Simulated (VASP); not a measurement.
# Fe2PbO (P4/mmm) in VASP: relaxation of cell and atoms with PBE

Aim: the relaxation of cell and atoms of Fe2PbO with PBE.

All numbers are computed with VASP 6.6.1; they aren't measurements. Logs are shortened: lines on timing, memory, paths and dates and some standing lists are left out, and cuts for length are marked.

## (1) The cell of the first run

It takes space group P4/mmm (No. 123, tetragonal). Conventional cell: a = 3.800 Å, b = 3.800 Å, c = 4.150 Å, α = 90.00°, β = 90.00°, γ = 90.00°. Fe (site symmetry mmm) has 2 O at 1.90 Å within 2.5 Å. Pb (site symmetry 4/mmm) has 8 Fe at 2.81 Å and 8 O at 3.39 Å and 4 Pb at 3.80 Å within 3.9 Å. O (site symmetry 4/mmm) has 4 Fe at 1.90 Å within 2.5 Å.

## (2) Relaxation of cell and atoms, PBE, collinear spin, ferromagnetic start

INCAR

```
SYSTEM = Fe2PbO
PREC = Accurate ; ENCUT = 600
EDIFF = 1E-7 ; ISMEAR = 0
SIGMA = 0.2 ; LREAL = .False.
LASPH = .True. ; NELM = 200
ALGO = Normal ; ISIF = 3
LWAVE = .False. ; LCHARG = .False.
ISPIN = 2 ; MAGMOM = 4 4 0 0
LORBIT = 11 ; LMAXMIX = 4
GGA = PE ; IBRION = 2
NSW = 36 ; EDIFFG = -0.08
GGA_COMPAT = .False. ; NELMIN = 4
```

KPOINTS

```
Automatic mesh
0
Gamma
  5 5 5
  0 0 0
```

POSCAR

```
Fe2PbO
1.0
    3.8000000000      0.0000000000      0.0000000000
    0.0000000000      3.8000000000      0.0000000000
    0.0000000000      0.0000000000      4.1500000000
Fe Pb O
2 1 1
Direct
    0.0000000000      0.5000000000      0.5000000000
    0.5000000000      0.0000000000      0.5000000000
    0.0000000000      0.0000000000      0.0000000000
    0.5000000000      0.5000000000      0.5000000000
```

Potentials or basis: VASP PAW PBE potentials, release 64 (Fe, Pb_d, O).

The run is started by

```
$ cat potpaw_PBE.64/Fe/POTCAR potpaw_PBE.64/Pb_d/POTCAR potpaw_PBE.64/O/POTCAR > POTCAR
$ mpirun -np 1 vasp_std > vasp.out
```

OUTCAR:

```text
SYSTEM = Fe2PbO
   PREC = Accurate
   ENCUT = 600
   EDIFF = 1E-7
   ISMEAR = 0
   LREAL = .False.
   LASPH = .True.
   NELM = 200
   ISIF = 3
   ISPIN = 2
   LORBIT = 11
   GGA = PE
   IBRION = 2
   NSW = 36
   EDIFFG = -0.08
   NELMIN = 4

 ion  position               nearest neighbor table
   1  0.000  0.500  0.500-   4 1.90   4 1.90   2 2.69   2 2.69   2 2.69   2 2.69   3 2.81   3 2.81
                             3 2.81   3 2.81
   2  0.500  0.000  0.500-   4 1.90   4 1.90   1 2.69   1 2.69   1 2.69   1 2.69   3 2.81   3 2.81
                             3 2.81   3 2.81
   3  0.000  0.000  0.000-   1 2.81   2 2.81   1 2.81   2 2.81   1 2.81   1 2.81   2 2.81   2 2.81

   4  0.500  0.500  0.500-   1 1.90   2 1.90   2 1.90   1 1.90

  LATTYP: Found a simple tetragonal cell.
 ALAT       =     3.8000000000
 C/A-ratio  =     1.0921052632

  Lattice vectors:

 A1 = (   3.8000000000,   0.0000000000,   0.0000000000)
 A2 = (   0.0000000000,   3.8000000000,   0.0000000000)
 A3 = (   0.0000000000,   0.0000000000,   4.1500000000)

Analysis of symmetry for initial positions (statically):
=====================================================================
 Subroutine PRICEL returns:
 Original cell was already a primitive cell.

 Routine SETGRP: Setting up the symmetry group for a
 simple tetragonal supercell.

 Subroutine GETGRP returns: Found 16 space group operations
 (whereof 16 operations were pure point group operations)
 out of a pool of 16 trial point group operations.

The static configuration has the point symmetry D_4h.

Analysis of symmetry for dynamics (positions and initial velocities):
=====================================================================
 Subroutine PRICEL returns:
 Original cell was already a primitive cell.

 Routine SETGRP: Setting up the symmetry group for a
 simple tetragonal supercell.

 Subroutine GETGRP returns: Found 16 space group operations
 (whereof 16 operations were pure point group operations)
 out of a pool of 16 trial point group operations.

The dynamic configuration has the point symmetry D_4h.

Analysis of structural, dynamic, and magnetic symmetry:
=====================================================================
 Subroutine PRICEL returns:
 Original cell was already a primitive cell.

 Routine SETGRP: Setting up the symmetry group for a
 simple tetragonal supercell.

 Subroutine GETGRP returns: Found 16 space group operations
 (whereof 16 operations were pure point group operations)
 out of a pool of 16 trial point group operations.

The overall configuration has the point symmetry D_4h.

 Subroutine INISYM returns: Found 16 space group operations
 (whereof 16 operations are pure point group operations),
 and found     1 'primitive' translations

----------------------------------------------------------------------------------------

                                     Primitive cell

  volume of cell :      59.9260

  direct lattice vectors                    reciprocal lattice vectors
     3.800000000  0.000000000  0.000000000     0.263157895  0.000000000  0.000000000
     0.000000000  3.800000000  0.000000000     0.000000000  0.263157895  0.000000000
     0.000000000  0.000000000  4.150000000     0.000000000  0.000000000  0.240963855

  length of vectors
     3.800000000  3.800000000  4.150000000     0.263157895  0.263157895  0.240963855

  position of ions in fractional coordinates (direct lattice)
     0.000000000  0.500000000  0.500000000
     0.500000000  0.000000000  0.500000000
     0.000000000  0.000000000  0.000000000
     0.500000000  0.500000000  0.500000000

  ion indices of the primitive-cell ions
   primitive index   ion index
                 1           1
                 2           2
                 3           3
                 4           4

----------------------------------------------------------------------------------------

 KPOINTS: Automatic mesh

Automatic generation of k-mesh.
 Grid dimensions read from file:
 generate k-points for:    5    5    5

 Generating k-lattice:

  Cartesian coordinates                     Fractional coordinates (reciprocal lattice)
     0.052631579  0.000000000  0.000000000     0.200000000  0.000000000  0.000000000
     0.000000000  0.052631579  0.000000000     0.000000000  0.200000000  0.000000000
     0.000000000  0.000000000  0.048192771     0.000000000  0.000000000  0.200000000

  Length of vectors
     0.052631579  0.052631579  0.048192771

  Shift w.r.t. Gamma in fractional coordinates (k-lattice)
     0.000000000  0.000000000  0.000000000

 Subroutine IBZKPT returns following result:
 ===========================================

 Found     18 irreducible k-points:

 Following reciprocal coordinates:
            Coordinates               Weight
  0.000000  0.000000  0.000000      1.000000
  0.200000  0.000000  0.000000      4.000000
  0.400000  0.000000  0.000000      4.000000
  0.200000  0.200000  0.000000      4.000000
  0.400000  0.200000  0.000000      8.000000
  0.400000  0.400000  0.000000      4.000000
[... 10 lines left out ...]
  0.400000  0.200000  0.400000     16.000000
  0.400000  0.400000  0.400000      8.000000
   k-points           NKPTS =     18   k-points in BZ     NKDIM =     18   number of bands    NBANDS=     26
   number of dos      NEDOS =    301   number of ions     NIONS =      4
   total plane-waves  NPLWV =  32400
   dimension x,y,z NGX =    30 NGY =   30 NGZ =   36
   dimension x,y,z NGXF=    60 NGYF=   60 NGZF=   72
   ions per type =               2   1   1
   NGX,Y,Z   is equivalent  to a cutoff of  13.12, 13.12, 14.42 a.u.
   NGXF,Y,Z  is equivalent  to a cutoff of  26.25, 26.25, 28.84 a.u.
 SYSTEM =  Fe2PbO
   PREC   = accura    normal or accurate (medium, high low for compatibility)
   ISTART =      0    job   : 0-new  1-cont  2-samecut
   ICHARG =      2    charge: 1-file 2-atom 10-const
   ISPIN  =      2    spin polarized calculation?
   LNONCOLLINEAR =      F non collinear calculations
   LSORBIT =      F    spin-orbit coupling
   LASPH  =      T    aspherical Exc in radial PAW
   ENCUT  =  600.0 eV  44.10 Ry    6.64 a.u.   7.59  7.59  8.29*2*pi/ulx,y,z
   NELM   =    200;   NELMIN=  4; NELMDL= -5     # of ELM steps
   EDIFF  = 0.1E-06   stopping-criterion for ELM
   LREAL  =      F    real-space projection
   EDIFFG = -.8E-01   stopping-criterion for IOM
   NSW    =     36    number of steps for IOM
   IBRION =      2    ionic relax: 0-MD 1-quasi-New 2-CG
   NFREE  =      1    steps in history (QN), initial steepest desc. (CG)
   ISIF   =      3    stress and relaxation
   ISYM   =      2    0-nonsym 1-usesym 2-fastsym
   POTIM  = 0.5000    time-step for ionic-motion
   TEBEG  =    0.0;   TEEND  =   0.0 temperature during run
   PSTRESS=    0.0 pullay stress
   NELECT =      36.0000    total number of electrons
   NUPDOWN=      -1.0000    fix difference up-down
   EMIN   =  10.00;   EMAX   =-10.00  energy-range for DOS
   EFERMI =   0.00;   METHOD = LEGACY
   ISMEAR =     0;   SIGMA  =   0.20  broadening in eV -4-tet -1-fermi 0-gaus
   EFERMI_NEDOS =   21; number of points for ismear=-14 and -15
   IALGO  =     38    algorithm
   IMIX   =      4    mixing-type and parameters
     AMIX     =   0.40;   BMIX     =  1.00
     AMIX_MAG =   1.60;   BMIX_MAG =  1.00
  volume/ion in A,a.u.               =      14.98       101.10
  Fermi-wavevector in a.u.,A,eV,Ry     =   1.381351  2.610374 25.961675  1.908129
  Thomas-Fermi vector in A             =   2.506143
   LORBIT       =     11    0 simple, 1 ext, 2 COOP (PROOUT), +10 PAW based schemes
   GGA     = PE    functional components
   LHFCALC =     F    Hartree Fock is set to
   AEXX    =    0.0000 exact exchange contribution
   IVDW    =     0    specifies the selected vdW correction
   LEPSILON=     F    determine dielectric tensor
   LRPA    =     F    only Hartree local field effects (RPA)
 conjugate gradient relaxation of ions
 spin polarized calculation
 Gauss-broadening in eV      SIGMA  =   0.20
  energy-cutoff  :      600.00
  volume of cell :       59.93
 maximum number of plane-waves:      2017
 NGX is ok and might be reduce to    30

--------------------------------------- Ionic step        1  -------------------------------------------

 number of electron      35.9999998 magnetization       4.6851397

 Free energy of the ion-electron system (eV)
  ---------------------------------------------------
  ext. energy  EPLUGINS =         0.00000000
  ---------------------------------------------------
  free energy    TOTEN  =       -25.98876975 eV

  energy without entropy =      -25.92372905  energy(sigma->0) =      -25.95624940

------------------------ aborting loop because EDIFF is reached ----------------------------------------

  FORCE on cell =-STRESS in cart. coord.  units (eV):
  Direction    XX          YY          ZZ          XY          YZ          ZX
  --------------------------------------------------------------------------------------
  -------------------------------------------------------------------------------------
  Total        0.8696907      0.8696907      3.1580798      0.0000000     -0.0000000      0.0000000
  in kB       23.2519897     23.2519897     84.4341986      0.0000000     -0.0000000      0.0000000
  external PRESSURE =      43.6460593 kB  Pullay stress =       0.0000000 kB

 VOLUME and BASIS-vectors are now :
 -----------------------------------------------------------------------------
  energy-cutoff  :      600.00
  volume of cell :       59.93
      direct lattice vectors                 reciprocal lattice vectors
     3.800000000  0.000000000  0.000000000     0.263157895  0.000000000  0.000000000
     0.000000000  3.800000000  0.000000000     0.000000000  0.263157895  0.000000000
     0.000000000  0.000000000  4.150000000     0.000000000  0.000000000  0.240963855
[... 115 lines left out ...]
 POSITION                                       TOTAL-FORCE (eV/Angst)
 -----------------------------------------------------------------------------------
      0.00000      1.89569      2.23301        -0.000000     -0.000000      0.000000
      1.89569      3.79139      2.23301         0.000000      0.000000      0.000000
      0.00000      0.00000     -0.00000        -0.000000     -0.000000      0.000000
      1.89569      1.89569      2.23301         0.000000      0.000000      0.000000
 -----------------------------------------------------------------------------------
    total drift:                                0.000000      0.000000      0.000000

  FREE ENERGIE OF THE ION-ELECTRON SYSTEM (eV)
  ---------------------------------------------------
  free  energy   TOTEN  =       -26.1123398462 eV

  energy  without entropy=      -26.0474577265  energy(sigma->0) =      -26.07989879

--------------------------------------- Ionic step        5  -------------------------------------------

 number of electron      36.0000010 magnetization       4.7936700

 Free energy of the ion-electron system (eV)
  ---------------------------------------------------
  ext. energy  EPLUGINS =         0.00000000
  ---------------------------------------------------
  free energy    TOTEN  =       -26.11881388 eV

  energy without entropy =      -26.05672254  energy(sigma->0) =      -26.08776821

 E-fermi :   6.1624     XC(G=0): -11.0669

 val. band max:        6.1224892874   @ k =   0.0000   0.0000   0.0000
 cond. band min:       6.1833450784   @ k =   0.4000   0.4000   0.4000
 fundamental gap:      0.0608557910
 Fermi energy:         6.1623810347

 spin component 1

 k-point     1 :       0.0000    0.0000    0.0000
  band No.  band energies     occupation
      1     -14.8417      1.00000
      2     -10.8115      1.00000
      3     -10.7358      1.00000
      4     -10.6965      1.00000
      5     -10.6965      1.00000
      6     -10.6440      1.00000
[... 18 lines left out ...]
     25      12.0509      0.00000
     26      12.8602      0.00000
[... 469 lines left out ...]
      3     -10.7446      1.00000
      4     -10.7243      1.00000
      5     -10.6411      1.00000
      6     -10.6148      1.00000
[... 18 lines left out ...]
     25      12.3181      0.00000
     26      12.3958      0.00000
 Fermi energy:         6.1623810347

 spin component 2

 k-point     1 :       0.0000    0.0000    0.0000
  band No.  band energies     occupation
      1     -14.5621      1.00000
      2     -10.8152      1.00000
      3     -10.7499      1.00000
      4     -10.7114      1.00000
      5     -10.7114      1.00000
      6     -10.6463      1.00000
[... 18 lines left out ...]
     25      12.6397      0.00000
     26      12.9629      0.00000
[... 513 lines left out ...]
 POSITION                                       TOTAL-FORCE (eV/Angst)
 -----------------------------------------------------------------------------------
      3.76291      1.88146      2.26743        -0.000000     -0.000000      0.000000
      1.88146      0.00000      2.26743        -0.000000     -0.000000      0.000000
      3.76291      0.00000     -0.00000         0.000000      0.000000      0.000000
      1.88146      1.88146      2.26743        -0.000000     -0.000000      0.000000
 -----------------------------------------------------------------------------------
    total drift:                                0.000000     -0.000000      0.000000

  FREE ENERGIE OF THE ION-ELECTRON SYSTEM (eV)
  ---------------------------------------------------
  free  energy   TOTEN  =       -26.1188138827 eV

  energy  without entropy=      -26.0567225363  energy(sigma->0) =      -26.08776821

 reached required accuracy - stopping structural energy minimisation

 total charge

# of ion       s       p       d       tot
------------------------------------------
    1        0.389   0.439   6.320   7.147
    2        0.389   0.439   6.320   7.147
    3        1.313   0.884   9.818  12.014
    4        1.550   3.493   0.000   5.043
--------------------------------------------------
tot          3.641   5.254  22.457  31.352

 magnetization (x)

# of ion       s       p       d       tot
------------------------------------------
    1        0.021  -0.001   2.368   2.388
    2        0.021  -0.001   2.368   2.388
    3        0.048  -0.114   0.000  -0.065
    4        0.003   0.128   0.000   0.131
--------------------------------------------------
tot          0.093   0.013   4.735   4.842
```

Wall time 2.9 min (1 thread of Oxide Virtual Turin-like, shared host); peak memory 0.21 GiB.

What came out:

```
Free energy                                           : -26.1188 eV
Relaxed volume                                        : 16.05 Å³/atom
Relaxed cell                                          : a = 3.763 Å, b = 3.763 Å, c = 4.535 Å, α = 90.00°, β = 90.00°, γ = 90.00°
Space group after relaxing (to 0.1 Å)                 : P4/mmm (No. 123)
Energy gained by relaxing                             : 32.5 meV/atom
Ionic steps                                           : 5
Pressure after relaxing                               : 0.4 GPa
Net moment                                            : 4.79 μB per cell
Site moments                                          : Fe +2.39; Pb -0.07; O +0.13 μB
Valence electrons inside the program's atomic spheres : Fe 7.15; Pb 12.01; O 5.04
```

Step by step:
```tsv
step	energy change (eV)	largest force (eV/Å)	pressure (GPa)	volume (Å³)
1	0.0000	0.0000	4.36	59.93
2	-0.0740	0.0000	-1.21	63.52
3	-0.0749	0.0000	-1.95	64.11
4	-0.1236	0.0000	-0.57	64.20
5	-0.1300	0.0000	0.38	64.21
```

Final structure:
```yaml
crystal:
  lattice:
    - [3.76291, 0.00000, 0.00000]
    - [0.00000, 3.76291, 0.00000]
    - [0.00000, 0.00000, 4.53485]
  atoms:
    - { symbol: Fe, position: [0.00000, 0.50000, 0.50000] }
    - { symbol: Fe, position: [0.50000, 0.00000, 0.50000] }
    - { symbol: Pb, position: [0.00000, 0.00000, 0.00000] }
    - { symbol: O, position: [0.50000, 0.50000, 0.50000] }
```

Levels at points of the mesh, in eV from the Fermi level:
Spin up:
```csv
k point,band 16,band 17,band 18,band 19,band 20,band 21,band 22,band 23,band 24,band 25
"(0.00, 0.00, 0.00)",-2.01,-2.01,-1.55,-1.03,-0.96,-0.06,2.61,2.61,3.21,5.89
```
Spin down:
| k point | band 12 | band 13 | band 14 | band 15 | band 16 | band 17 | band 18 | band 19 |
| --- | --- | --- | --- | --- | --- | --- | --- | --- |
| (0.00, 0.00, 0.00) | -2.01 | -0.67 | -0.67 | -0.30 | -0.04 | 0.65 | 0.67 | 0.67 |

Caveat: spin-orbit coupling is left out, which moves the levels of the heavy elements; the run started ferromagnetic, and an antiferromagnetic order may lie lower in energy. With open d or f shells a metallic result of PBE can be an artefact of self-interaction; +U or a hybrid may open a gap.
